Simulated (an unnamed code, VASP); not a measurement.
**Two plane-wave programs on TaSnO**

```
Ta Sn O
1.0
     4.06153    0.00000    0.00000
     0.00000    4.06153    0.00000
     0.00000    0.00000    3.85790
Ta Sn O
1 1 1
Cartesian
  0.0000 0.0000 0.0000
  2.0308 2.0308 0.0000
  0.0000 0.0000 1.9289
```

Alike in both runs: functional PBE; k mesh 10 × 10 × 10; occupations gaussian, width 0.1 eV; no spin polarisation.

The unnamed code relaxed the structure, and its values are those at the end. VASP's run is a single point on that final structure, the one shown.

```csv
,VASP,unnamed code
version,VASP 6.6.1,unnamed code
potentials or method,"VASP PAW PBE potentials, release 64 (Ta_pv, Sn_d, O)","scalar-relativistic, plane waves, PAW"
plane-wave cutoff (eV),520,420
valence electrons in the cell,31,33
```

|  | VASP | unnamed code | unnamed code less VASP |
| --- | --- | --- | --- |
| gap on the k mesh at the Fermi level (eV) | none | none | - |
| pressure (GPa) | 0.2 | 0.0 | -0.18 |

A gap of «none» marks a metal or a gap that the smearing closes. The functional is the same, so the differences come from potentials, cutoffs and numerics. VASP's potentials hold 31 valence electrons a cell and the unnamed code's 33, so a difference there can come from the potentials and not from the codes.

Neither program's run includes spin-orbit coupling.

Cost of the runs:

|  | unnamed code | VASP |
| --- | --- | --- |
| wall time | 42 s | not given |
| run on | 1 thread | 1 core |
| processor | Arm Neoverse V2 | Intel Xeon Platinum 8375C (Ice Lake) |
| launch command | `dft run input.yaml --threads 1 --pin off --max-ram 2560MiB --backend cpu --events-out ev --progress --plain --runs-dir out` | `mpirun -np 1 vasp_std > vasp.out` |

Each time is that of a single run on a host shared with other jobs, which can slow it. The unnamed code's time covers its whole relaxation, of 5 steps. The unnamed code was a development build.
